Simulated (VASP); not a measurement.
# ClO (Pm-3m) in VASP: elastic constants with PBEsol

Aim: the elastic constants of ClO with PBEsol.

Everything below comes from runs of VASP 6.6.1. Logs are shortened: lines on timing, memory, paths and dates and some standing lists are left out, and cuts for length are marked.

### Step 1. The cell of the first run

The structure is cubic, space group Pm-3m (No. 221). The conventional cell has a = 3.185 Å, b = 3.185 Å, c = 3.185 Å, α = 90.00°, β = 90.00°, γ = 90.00°. Within 3.6 Å of Cl (site symmetry m-3m) lie 8 O at 2.76 Å and 6 Cl at 3.19 Å. Within 3.6 Å of O (site symmetry m-3m) lie 8 Cl at 2.76 Å and 6 O at 3.19 Å.

### Step 2. Elastic constants, PBEsol

INCAR

```
SYSTEM = ClO
  PREC = Accurate
  ENCUT = 600
  EDIFF = 1E-8
  ISMEAR = -1
  SIGMA = 0.1
  LREAL = .FALSE.
  LASPH = .TRUE.
  NELM = 100
  ALGO = Normal
  ISIF = 3
  LWAVE = .FALSE.
  LCHARG = .FALSE.
  GGA = PS
  NBANDS = 14
  IBRION = 6
  NFREE = 2
  POTIM = 0.015
  NSW = 1
```

KPOINTS

```
regular mesh
0
G
  14 14 14
  0 0 0
```

POSCAR

```
ClO
1.0
    3.1852167900      0.0000000000      0.0000000000
    0.0000000000      3.1852167900      0.0000000000
    0.0000000000      0.0000000000      3.1852167900
Cl O
1 1
Direct
    0.0000000000      0.0000000000      0.0000000000
    0.5000000000      0.5000000000      0.5000000000
```

Potentials or basis: VASP PAW PBE potentials, release 64 (Cl, O).

The run is started by

```console
> cat potpaw_PBE.64/Cl/POTCAR potpaw_PBE.64/O/POTCAR > POTCAR
> mpirun -np 1 vasp_std > vasp.out
```

OUTCAR:

```text
SYSTEM = ClO
   PREC = Accurate
   ENCUT = 600
   EDIFF = 1E-8
   ISMEAR = -1
   LREAL = .FALSE.
   LASPH = .TRUE.
   NELM = 100
   ISIF = 3
   GGA = PS
   IBRION = 6
   NFREE = 2
   POTIM = 0.015
   NSW = 1

 ion  position               nearest neighbor table
   1  0.000  0.000  0.000-
   2  0.500  0.500  0.500-

  LATTYP: Found a simple cubic cell.
 ALAT       =     3.1852167900

  Lattice vectors:

 A1 = (   3.1852167900,   0.0000000000,   0.0000000000)
 A2 = (   0.0000000000,   3.1852167900,   0.0000000000)
 A3 = (   0.0000000000,   0.0000000000,   3.1852167900)

Analysis of symmetry for initial positions (statically):
=====================================================================
 Subroutine PRICEL returns:
 Original cell was already a primitive cell.

 Routine SETGRP: Setting up the symmetry group for a
 simple cubic supercell.

 Subroutine GETGRP returns: Found 48 space group operations
 (whereof 48 operations were pure point group operations)
 out of a pool of 48 trial point group operations.

The static configuration has the point symmetry O_h .

Analysis of symmetry for dynamics (positions and initial velocities):
=====================================================================
 Subroutine PRICEL returns:
 Original cell was already a primitive cell.

 Routine SETGRP: Setting up the symmetry group for a
 simple cubic supercell.

 Subroutine GETGRP returns: Found 48 space group operations
 (whereof 48 operations were pure point group operations)
 out of a pool of 48 trial point group operations.

The dynamic configuration has the point symmetry O_h .

 Subroutine INISYM returns: Found 48 space group operations
 (whereof 48 operations are pure point group operations),
 and found     1 'primitive' translations

----------------------------------------------------------------------------------------

                                     Primitive cell

  volume of cell :      32.3160

  direct lattice vectors                    reciprocal lattice vectors
     3.185216790  0.000000000  0.000000000     0.313950373  0.000000000  0.000000000
     0.000000000  3.185216790  0.000000000     0.000000000  0.313950373  0.000000000
     0.000000000  0.000000000  3.185216790     0.000000000  0.000000000  0.313950373

  length of vectors
     3.185216790  3.185216790  3.185216790     0.313950373  0.313950373  0.313950373

  position of ions in fractional coordinates (direct lattice)
     0.000000000  0.000000000  0.000000000
     0.500000000  0.500000000  0.500000000

  ion indices of the primitive-cell ions
   primitive index   ion index
                 1           1
                 2           2

----------------------------------------------------------------------------------------

 KPOINTS: regular mesh

Automatic generation of k-mesh.
 Grid dimensions read from file:
 generate k-points for:   14   14   14

 Generating k-lattice:

  Cartesian coordinates                     Fractional coordinates (reciprocal lattice)
     0.022425027  0.000000000  0.000000000     0.071428571  0.000000000  0.000000000
     0.000000000  0.022425027  0.000000000     0.000000000  0.071428571  0.000000000
     0.000000000  0.000000000  0.022425027     0.000000000  0.000000000  0.071428571

  Length of vectors
     0.022425027  0.022425027  0.022425027

  Shift w.r.t. Gamma in fractional coordinates (k-lattice)
     0.000000000  0.000000000  0.000000000

 Subroutine IBZKPT returns following result:
 ===========================================

 Found    120 irreducible k-points:

 Following reciprocal coordinates:
[... 100 lines left out ...]
  -------------------------------------------------------------------------------------
  Total       -2.7044876     -2.7044876     -2.7044876      0.0000000      0.0000000      0.0000000
  in kB     -134.0845055   -134.0845055   -134.0845055      0.0000000      0.0000000      0.0000000
  external PRESSURE =    -134.0845055 kB  Pullay stress =       0.0000000 kB
[... 89 lines left out ...]
  FREE ENERGIE OF THE ION-ELECTRON SYSTEM (eV)
  ---------------------------------------------------
  free  energy   TOTEN  =        -3.5807065120 eV

  energy  without entropy=       -3.4620485794  energy(sigma->0) =       -3.52137755

 E-fermi :   0.5087     XC(G=0):  -9.9846

 val. band max:        0.5049624449   @ k =   0.4286   0.2143   0.4286
 cond. band min:       0.5100279632   @ k =  -0.5000   0.2143   0.4286
 fundamental gap:      0.0050655183
 Fermi energy:         0.5087443973

 k-point     1 :       0.0000    0.0000    0.0000
  band No.  band energies     occupation
      1     -16.3042      2.00000
      2     -13.1030      2.00000
      3      -1.6372      2.00000
      4      -1.4903      2.00000
      5      -1.4903      2.00000
      6       1.3530      0.00043
      7       1.3707      0.00036
      8       1.3707      0.00036
      9      10.2692      0.00000
     10      10.3695      0.00000
     11      11.2323      0.00000
     12      18.3783      0.00000
     13      18.3783      0.00000
     14      18.5851      0.00000
[... 379 lines left out ...]
      3      -2.9260      2.00000
      4      -1.8534      2.00000
      5      -0.5964      1.99997
      6      -0.0567      1.99302
      7       0.4682      1.20003
      8       1.0005      0.01452
      9      12.1170      0.00000
     10      12.9841      0.00000
     11      14.4816      0.00000
     12      15.8303      0.00000
     13      16.8362      0.00000
     14      17.0213      0.00000

 [... further k-points ...]

[... ionic steps 4 to 14 ...]

--------------------------------------- Ionic step       15  -------------------------------------------

 number of electron      12.9999997 magnetization

------------------------ aborting loop because EDIFF is reached ----------------------------------------
[... 67 lines left out ...]
--------------------------------------- Ionic step       17  -------------------------------------------

 number of electron      12.9999998 magnetization

 Free energy of the ion-electron system (eV)
  ---------------------------------------------------
  ext. energy  EPLUGINS =         0.00000000
  ---------------------------------------------------
  free energy    TOTEN  =        -3.54138743 eV

  energy without entropy =       -3.42005329  energy(sigma->0) =       -3.48072036

 E-fermi :   0.6655     XC(G=0): -10.0592

 val. band max:        0.6652478413   @ k =   0.3571   0.2143   0.0000
 cond. band min:       0.6656331658   @ k =   0.0000   0.3571   0.2143
 fundamental gap:      0.0003853245
 Fermi energy:         0.6655477807

 k-point     1 :       0.0000    0.0000    0.0000
  band No.  band energies     occupation
      1     -16.2336      2.00000
      2     -12.9527      2.00000
      3      -1.4306      2.00000
      4      -1.4306      2.00000
      5      -1.4297      2.00000
      6       1.5430      0.00031
      7       1.5440      0.00031
      8       1.5440      0.00031
      9      10.4283      0.00000
     10      10.4296      0.00000
     11      11.5107      0.00000
     12      18.6486      0.00000
     13      18.6492      0.00000
     14      18.6492      0.00000
[... 420 lines left out ...]
  FREE ENERGIE OF THE ION-ELECTRON SYSTEM (eV)
  ---------------------------------------------------
  free  energy   TOTEN  =        -3.5413874280 eV

  energy  without entropy=       -3.4200532876  energy(sigma->0) =       -3.48072036

 INTERNAL STRAIN TENSORS FROM STRAINED CELLS
 ============================================

 INTERNAL STRAIN TENSOR FOR ION    1 for displacements in x,y,z  (eV/Angst):
          X           Y           Z          XY          YZ          ZX
  --------------------------------------------------------------------------------
  x     0.00000     0.00000     0.00000     0.00000     0.00000     0.00000
  y     0.00000     0.00000     0.00000     0.00000     0.00000     0.00000
  z     0.00000     0.00000     0.00000     0.00000     0.00000     0.00000

 INTERNAL STRAIN TENSORS FROM DISPLACED ATOMS
 ============================================

 INTERNAL STRAIN TENSOR FOR ION    1 for displacements in x,y,z  (eV/Angst):
          X           Y           Z          XY          YZ          ZX
  --------------------------------------------------------------------------------
  x     0.00000     0.00000     0.00000     0.00000     0.00000     0.00000
  y     0.00000     0.00000     0.00000     0.00000     0.00000     0.00000
  z     0.00000     0.00000     0.00000     0.00000     0.00000     0.00000

 INTERNAL STRAIN TENSOR FOR ION    2 for displacements in x,y,z  (eV/Angst):
          X           Y           Z          XY          YZ          ZX
  --------------------------------------------------------------------------------
  x     0.00000     0.00000     0.00000     0.00000     0.00000     0.00000
  y     0.00000     0.00000     0.00000     0.00000     0.00000     0.00000
  z     0.00000     0.00000     0.00000     0.00000     0.00000     0.00000

 Eigenvectors and eigenvalues of the dynamical matrix
 ----------------------------------------------------

   1 f  =    0.005967 THz     0.037494 2PiTHz    0.199048 cm-1     0.024679 meV
             X         Y         Z           dx          dy          dz
      0.000000  0.000000  0.000000    -0.761483    0.331400    0.000000
      1.592608  1.592608  1.592608    -0.510785    0.222296    0.000000
[... 21 lines left out ...]
   6 f/i=    8.544340 THz    53.685673 2PiTHz  285.008511 cm-1    35.336536 meV
             X         Y         Z           dx          dy          dz
      0.000000  0.000000  0.000000    -0.557061    0.000000    0.000000
      1.592608  1.592608  1.592608     0.830472   -0.000000    0.000000

--------------------------------------------------------------------------------------------------------

 ELASTIC MODULI CONTR FROM IONIC RELAXATION (kBar)
 Direction    XX          YY          ZZ          XY          YZ          ZX
 --------------------------------------------------------------------------------
 XX           0.0000      0.0000      0.0000      0.0000      0.0000      0.0000
 YY           0.0000      0.0000      0.0000      0.0000      0.0000      0.0000
 ZZ           0.0000      0.0000      0.0000      0.0000      0.0000      0.0000
 XY           0.0000      0.0000      0.0000      0.0000      0.0000      0.0000
 YZ           0.0000      0.0000      0.0000      0.0000      0.0000      0.0000
 ZX           0.0000      0.0000      0.0000      0.0000      0.0000      0.0000
 --------------------------------------------------------------------------------

 TOTAL ELASTIC MODULI (kBar)
 Direction    XX          YY          ZZ          XY          YZ          ZX
 --------------------------------------------------------------------------------
 XX         510.9306     43.8461     43.8461      0.0000     -0.0000     -0.0000
 YY          43.8461    510.9306     43.8461      0.0000      0.0000     -0.0000
 ZZ          43.8461     43.8461    510.9306     -0.0000     -0.0000     -0.0000
 XY           0.0000      0.0000     -0.0000   -881.0248      0.0000      0.0000
 YZ          -0.0000      0.0000     -0.0000      0.0000   -881.0248      0.0000
 ZX          -0.0000     -0.0000     -0.0000      0.0000      0.0000   -881.0248
 --------------------------------------------------------------------------------
```

Run time: 57 min. Hardware: 1 thread of Intel Xeon Platinum 8259CL at 2.50GHz (Skylake/Cascade Lake), shared host; peak memory 0.72 GiB.

What came out:

```
Elastic constants C11, C12, C44                         : 38, -9, -88 GPa
Voigt bulk modulus                                      : 7 GPa
Highest phonon frequency at Γ, LO-TO splitting left out : 0 cm⁻¹
Most unstable mode                                      : 285i cm⁻¹
```

Phonon frequencies in cm⁻¹ (negative: imaginary):
```
              q point           frequencies
(0.000, 0.000, 0.000)  -285 -285 -285 0 0 0
```

Elastic tensor in Voigt notation (GPa, in the Cartesian axes of the cell as first typed):
```
 38  -9  -9   0   0   0
 -9  38  -9   0   0   0
 -9  -9  38   0   0   0
  0   0   0 -88   0   0
  0   0   0   0 -88   0
  0   0   0   0   0 -88
```

Clamped-ion elastic tensor (GPa):
```
 38  -9  -9   0   0   0
 -9  38  -9   0   0   0
 -9  -9  38   0   0   0
  0   0   0 -88   0   0
  0   0   0   0 -88   0
  0   0   0   0   0 -88
```

Pressure term: the cell is under a tension of 13.4 GPa (a pressure of −13.4 GPa), the mean of the first three numbers on OUTCAR's first "in kB" line. VASP's IBRION = 6 tables leave the pressure out of the nine constants of the upper-left block (C11, C12, …, C33). This is a convention, and it matters only for a stressed cell: the moduli and the test of stability need the slopes of stress against strain, which include it. So 13.4 GPa was taken from those nine, and the others, such as C44, are unchanged. That makes C11 38 GPa in place of 51, and the Voigt bulk modulus 7 GPa in place of 20. The table in the OUTCAR excerpt is as VASP printed it.

Caveat: the cell is under stress, which shifts elastic constants; some modes are imaginary; the elastic tensor has a negative eigenvalue, so either the cell is unstable as it stands or the mesh is too thin; the PAW data sets were made with another functional, which shifts forces and pressure a little.
